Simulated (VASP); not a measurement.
# I (Cmce) in VASP: vibrations by perturbation theory with PBEsol

Aim: the vibrations by perturbation theory of I with PBEsol.

Everything below comes from runs of VASP 6.6.1. Logs are shortened: lines on timing, memory, paths and dates and some standing lists are left out, and cuts for length are marked.

**1. The cell of the first run**

It takes space group Cmce (No. 64, orthorhombic). Conventional cell: a = 7.270 Å, b = 4.790 Å, c = 9.793 Å, α = 90.00°, β = 90.00°, γ = 90.00°. Within 3.6 Å of I (site symmetry m) lie 3 I at 2.68 to 3.56 Å.

**2. Vibrations by perturbation theory, PBEsol**

Input file INCAR:

```
SYSTEM = I
PREC = Accurate
ENCUT = 500
EDIFF = 1E-8
ISMEAR = 0
SIGMA = 0.01
LREAL = .FALSE.
LASPH = .TRUE.
NELM = 120
ALGO = Normal
ISIF = 2
LWAVE = .FALSE.
LCHARG = .FALSE.
GGA = PS
NBANDS = 22
IBRION = 8
NSW = 1
LEPSILON = .TRUE.
GGA_COMPAT = .FALSE.
```

Input file KPOINTS:

```
regular mesh
0
G
  5 5 3
  0 0 0
```

Input file POSCAR:

```
I
1.0
    3.6350350000     -2.3950200000      0.0000000000
    3.6350350000      2.3950200000      0.0000000000
    0.0000000000      0.0000000000      9.7934400000
I
4
Direct
    0.6493000000      0.3507000000      0.3844000000
    0.1493000000      0.8507000000      0.1156000000
    0.3507000000      0.6493000000      0.6156000000
    0.8507000000      0.1493000000      0.8844000000
```

Potentials or basis: VASP PAW PBE potentials, release 64 (I).

Run with:

```bash
cat potpaw_PBE.64/I/POTCAR > POTCAR
mpirun -np 1 vasp_std > vasp.out
```

OUTCAR:

```text
SYSTEM = I
   PREC = Accurate
   ENCUT = 500
   EDIFF = 1E-8
   ISMEAR = 0
   LREAL = .FALSE.
   LASPH = .TRUE.
   NELM = 120
   ISIF = 2
   GGA = PS
   IBRION = 8
   NSW = 1
   LEPSILON = .TRUE.

 ion  position               nearest neighbor table
   1  0.649  0.351  0.384-   3 2.68   2 3.56   2 3.56
   2  0.149  0.851  0.116-   4 2.68   1 3.56   1 3.56
   3  0.351  0.649  0.616-   1 2.68   4 3.56   4 3.56
   4  0.851  0.149  0.884-   2 2.68   3 3.56   3 3.56

  LATTYP: Found a base centered orthorhombic cell.
 ALAT       =     4.7900400000
 B/A-ratio  =     1.5177472422
 C/A-ratio  =     2.0445424255

  Lattice vectors:

 A1 = (  -3.6350350000,  -2.3950200000,   0.0000000000)
 A2 = (   3.6350350000,  -2.3950200000,   0.0000000000)
 A3 = (   0.0000000000,   0.0000000000,   9.7934400000)

Analysis of symmetry for initial positions (statically):
=====================================================================
 Subroutine PRICEL returns:
 Original cell was already a primitive cell.

 Routine SETGRP: Setting up the symmetry group for a
 base centered orthorhombic supercell.

 Subroutine GETGRP returns: Found  8 space group operations
 (whereof  4 operations were pure point group operations)
 out of a pool of  8 trial point group operations.

The static configuration has the point symmetry C_2h.
 The point group associated with its full space group is D_2h.

Analysis of symmetry for dynamics (positions and initial velocities):
=====================================================================
 Subroutine PRICEL returns:
 Original cell was already a primitive cell.

 Routine SETGRP: Setting up the symmetry group for a
 base centered orthorhombic supercell.

 Subroutine GETGRP returns: Found  8 space group operations
 (whereof  4 operations were pure point group operations)
 out of a pool of  8 trial point group operations.

The dynamic configuration has the point symmetry C_2h.
 The point group associated with its full space group is D_2h.

 Subroutine INISYM returns: Found  8 space group operations
 (whereof  4 operations are pure point group operations),
 and found     1 'primitive' translations

----------------------------------------------------------------------------------------

                                     Primitive cell

  volume of cell :     170.5230

  direct lattice vectors                    reciprocal lattice vectors
     3.635035000 -2.395020000  0.000000000     0.137550257 -0.208766524  0.000000000
     3.635035000  2.395020000  0.000000000     0.137550257  0.208766524  0.000000000
     0.000000000  0.000000000  9.793440000     0.000000000  0.000000000  0.102109167

  length of vectors
     4.353113857  4.353113857  9.793440000     0.250007070  0.250007070  0.102109167

  position of ions in fractional coordinates (direct lattice)
     0.649300000  0.350700000  0.384400000
     0.149300000  0.850700000  0.115600000
     0.350700000  0.649300000  0.615600000
     0.850700000  0.149300000  0.884400000

  ion indices of the primitive-cell ions
   primitive index   ion index
                 1           1
                 2           2
[... 630 lines left out ...]
    -0.00023  0.00000  0.00000
     0.00000  0.00156  0.00000
     0.00000  0.00000 -0.00018

--------------------------------------- Ionic step        4  -------------------------------------------
[... 5 lines left out ...]
------------------------ aborting loop because EDIFF is reached ----------------------------------------

--------------------------------------- Ionic step        6  -------------------------------------------

 Free energy of the ion-electron system (eV)
  ---------------------------------------------------
  ---------------------------------------------------
  free energy    TOTEN  =        -0.09910605 eV

  energy without entropy =       -0.09910605

------------------------ aborting loop because EDIFF is reached ----------------------------------------

 INTERNAL STRAIN TENSOR  FOR ION    1  DIRECTION 3   (eV/Angst):
 -----------------------------------------------------------------------------
    -0.40179  0.00000  0.00000
     0.00000  7.20084 10.75684
     0.00000 10.85753 14.30043

 MACROSCOPIC STATIC DIELECTRIC TENSOR (including local field effects in DFT)
 ------------------------------------------------------
           3.349050     0.000000     0.000000
           0.000000     7.824399     0.000000
           0.000000    -0.000000    14.555454
 ------------------------------------------------------

 PIEZOELECTRIC TENSOR (including local field effects)  for field in x, y, z        (e  Angst)
          XX          YY          ZZ          XY          YZ          ZX
  --------------------------------------------------------------------------------
  x     0.00000     0.00000     0.00000     0.00000     0.00000     0.00000
  y     0.00000     0.00000     0.00000     0.00000     0.00000     0.00000
  z     0.00000     0.00000     0.00000     0.00000     0.00000     0.00000

 PIEZOELECTRIC TENSOR (including local field effects)  for field in x, y, z        (C/m^2)
          XX          YY          ZZ          XY          YZ          ZX
  --------------------------------------------------------------------------------
  x     0.00000     0.00000     0.00000     0.00000     0.00000     0.00000
  y     0.00000     0.00000     0.00000     0.00000     0.00000     0.00000
  z     0.00000     0.00000     0.00000     0.00000     0.00000     0.00000

 BORN EFFECTIVE CHARGES (including local field effects) (in |e|, cummulative output)
 ---------------------------------------------------------------------------------
 ion    1
    1    -0.00000     0.00000     0.00000
    2     0.00000     0.00000     1.13727
    3     0.00000     1.91973     0.00000
 ion    2
    1    -0.00000     0.00000     0.00000
    2     0.00000     0.00000    -1.13727
    3     0.00000    -1.91973     0.00000
 ion    3
    1    -0.00000     0.00000     0.00000
    2     0.00000     0.00000     1.13727
    3     0.00000     1.91973     0.00000
 ion    4
    1    -0.00000     0.00000     0.00000
    2     0.00000     0.00000    -1.13727
    3     0.00000    -1.91973     0.00000

 INTERNAL STRAIN TENSOR FOR ION    4 for displacements in x,y,z  (eV/Angst):
          X           Y           Z          XY          YZ          ZX
  --------------------------------------------------------------------------------
  x     0.00000     0.00000     0.00000     0.24142     0.00000    -0.57842
  y     0.19926    -4.37879   -11.62283     0.00000     6.62789     0.00000
  z    -0.40179     7.20084    14.30043     0.00000   -10.85753     0.00000

 SECOND DERIVATIVES (NOT SYMMETRIZED)
 ------------------------------------
               1X          1Y          1Z          2X          2Y          2Z          3X          3Y          3Z          4X          4Y          4Z
  1X    -0.398025    0.000000    0.000000    0.307208    0.000000    0.000000    0.168107    0.000000    0.000000   -0.077291    0.000000    0.000000
  1Y     0.000000   -3.144152   -3.907546    0.000000    0.156167   -0.212221    0.000000    3.367275    3.910808    0.000000   -0.379289    0.208959
  1Z     0.000000   -3.908051   -7.386745    0.000000    0.211827   -0.243492    0.000000    3.909968    6.953060    0.000000   -0.213744    0.677177
  2X     0.307208    0.000000    0.000000   -0.398025    0.000000    0.000000   -0.077291    0.000000    0.000000    0.168107    0.000000    0.000000
  2Y     0.000000    0.156167    0.212221    0.000000   -3.144152    3.907546    0.000000   -0.379289   -0.208959    0.000000    3.367275   -3.910808
  2Z     0.000000   -0.211827   -0.243492    0.000000    3.908051   -7.386745    0.000000    0.213744    0.677177    0.000000   -3.909968    6.953060
  3X     0.168107    0.000000    0.000000   -0.077291    0.000000    0.000000   -0.398025    0.000000    0.000000    0.307208    0.000000    0.000000
  3Y     0.000000    3.367275    3.910808    0.000000   -0.379289    0.208959    0.000000   -3.144152   -3.907546    0.000000    0.156167   -0.212221
  3Z     0.000000    3.909968    6.953060    0.000000   -0.213744    0.677177    0.000000   -3.908051   -7.386745    0.000000    0.211827   -0.243492
  4X    -0.077291    0.000000    0.000000    0.168107    0.000000    0.000000    0.307208    0.000000    0.000000   -0.398025    0.000000    0.000000
  4Y     0.000000   -0.379289   -0.208959    0.000000    3.367275   -3.910808    0.000000    0.156167    0.212221    0.000000   -3.144152    3.907546
  4Z     0.000000    0.213744    0.677177    0.000000   -3.909968    6.953060    0.000000   -0.211827   -0.243492    0.000000    3.908051   -7.386745

 Eigenvectors and eigenvalues of the dynamical matrix
 ----------------------------------------------------

   1 f  =    6.262113 THz    39.346018 2PiTHz  208.881617 cm-1    25.898008 meV
             X         Y         Z           dx          dy          dz
      3.635035 -0.715153  3.764598    -0.000000    0.263154    0.425147
      3.635035  1.679867  1.132122     0.000000   -0.263154    0.425147
      3.635035  0.715153  6.028842     0.000000   -0.263154   -0.425147
      3.635035 -1.679867  8.661318    -0.000000    0.263154   -0.425147
[... 71 lines left out ...]
  12 f/i=    0.927052 THz     5.824838 2PiTHz   30.923119 cm-1     3.833976 meV
             X         Y         Z           dx          dy          dz
      3.635035 -0.715153  3.764598    -0.000000    0.499995    0.002148
      3.635035  1.679867  1.132122    -0.000000   -0.499995    0.002148
      3.635035  0.715153  6.028842    -0.000000    0.499995    0.002148
      3.635035 -1.679867  8.661318    -0.000000   -0.499995    0.002148

--------------------------------------------------------------------------------------------------------

 MACROSCOPIC STATIC DIELECTRIC TENSOR IONIC CONTRIBUTION
 ------------------------------------------------------
           0.000000     0.000000     0.000000
           0.000000     6.329281    -0.000000
           0.000000    -0.000000     0.000000
 ------------------------------------------------------

 ELASTIC MODULI CONTR FROM IONIC RELAXATION (kBar)
 Direction    XX          YY          ZZ          XY          YZ          ZX
 --------------------------------------------------------------------------------
 XX          -0.4618      7.9231     14.4530     -0.0000     -0.0000      0.0000
 YY           7.9231   -148.5553   -318.7845      0.0000      0.0000     -0.0000
 ZZ          14.4530   -318.7845   -849.6367      0.0000      0.0000     -0.0000
 XY          -0.0000      0.0000      0.0000    -12.0595      0.0000     -0.0000
 YZ          -0.0000      0.0000      0.0000      0.0000   -298.7777     -0.0000
 ZX           0.0000     -0.0000     -0.0000     -0.0000     -0.0000    -13.2272
 --------------------------------------------------------------------------------

 PIEZOELECTRIC TENSOR IONIC CONTR  for field in x, y, z        (C/m^2)
          XX          YY          ZZ          XY          YZ          ZX
  --------------------------------------------------------------------------------
  x     0.00000    -0.00000     0.00000     0.00000     0.00000     0.00000
  y    -0.00000     0.00000     0.00000     0.00000    -0.00000    -0.00000
  z    -0.00000     0.00000     0.00000     0.00000    -0.00000     0.00000
```

Wall time 28 min (1 thread of Intel Xeon 8259CL, shared host); peak memory 0.5 GiB.

Results:

| Quantity | Value |
| --- | --- |
| Electronic dielectric tensor (diagonal) | 3.35, 7.82, 14.56 |
| Born charges (mean of the diagonal) | I +0.00 e |
| Highest phonon frequency at Γ | 209 cm⁻¹ |
| Most unstable mode | 31i cm⁻¹ |

Phonon frequencies in cm⁻¹ (negative: imaginary):
```csv
q point,frequencies
"(0.000, 0.000, 0.000)",-31 0 0 0 20 31 43 45 55 65 196 209
```

Electronic dielectric tensor:
```
 3.35  0.00  0.00
 0.00  7.82  0.00
 0.00  0.00 14.56
```

Born effective charge tensors (e):
atom 1, I
```
0.00 0.00 0.00
0.00 0.00 1.14
0.00 1.92 0.00
```
atom 2, I
```
 0.00  0.00  0.00
 0.00  0.00 -1.14
 0.00 -1.92  0.00
```
atom 3, I
```
0.00 0.00 0.00
0.00 0.00 1.14
0.00 1.92 0.00
```
atom 4, I
```
 0.00  0.00  0.00
 0.00  0.00 -1.14
 0.00 -1.92  0.00
```

Caveat: some modes are imaginary; spin-orbit coupling is left out, which moves the levels of the heavy elements.
